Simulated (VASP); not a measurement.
Here is a VASP 6.6.1 calculation.

INCAR

```
PREC = Accurate ; ENCUT = 600
EDIFF = 1E-6 ; ISMEAR = 0
SIGMA = 0.1 ; LREAL = False
LASPH = True ; NELM = 120
ALGO = Normal ; ISIF = 2
LWAVE = False ; LCHARG = True
GGA = PE ; LELF = True
LVHAR = True ; NBANDS = 36
GGA_COMPAT = False
```

The input KPOINTS:

```
regular mesh
0
Gamma
  6 6 6
```

Contents of POSCAR:

```
Zr2PdN4
1.0
   -2.8218004163      2.8218004163      2.3055353819
    2.8218004163     -2.8218004163      2.3055353819
    2.8218004163      2.8218004163     -2.3055353819
Zr Pd N
2 1 4
Direct
    0.7500000000      0.2500000000      0.5000000000
    0.2500000000      0.7500000000      0.5000000000
    0.0000000000      0.0000000000      0.0000000000
    0.3030000000      0.3030000000      0.6060000000
    0.3030000000      0.6970000000      0.0000000000
    0.6970000000      0.6970000000      0.3940000000
    0.6970000000      0.3030000000      0.0000000000
```

Potentials or basis: VASP PAW PBE potentials, release 64 (Zr_sv, Pd, N).

Launch:

```console
$ cat potpaw_PBE.64/Zr_sv/POTCAR potpaw_PBE.64/Pd/POTCAR potpaw_PBE.64/N/POTCAR > POTCAR
$ mpirun -np 1 vasp_std > vasp.out
```

(1) What does it give for the pressure?

(2) Estimate the band gap on the k mesh.

(3) Predict the largest force.

Results:

(1) 25.1 GPa.

(2) zero (bands 27 and 28 overlap by 0.73 eV).

(3) 3.026 eV/Å.

Caveat: the stress differs along the axes, from -2 to 79 GPa; forces of over 1 eV/Å act on the atoms, so gaps and moduli don't describe the material at rest.

The PBE single point behind this (7 atoms in its input) took 4.5 min of wall time on one MPI rank of Intel Xeon 8259CL. The host was shared, so the time is rough.
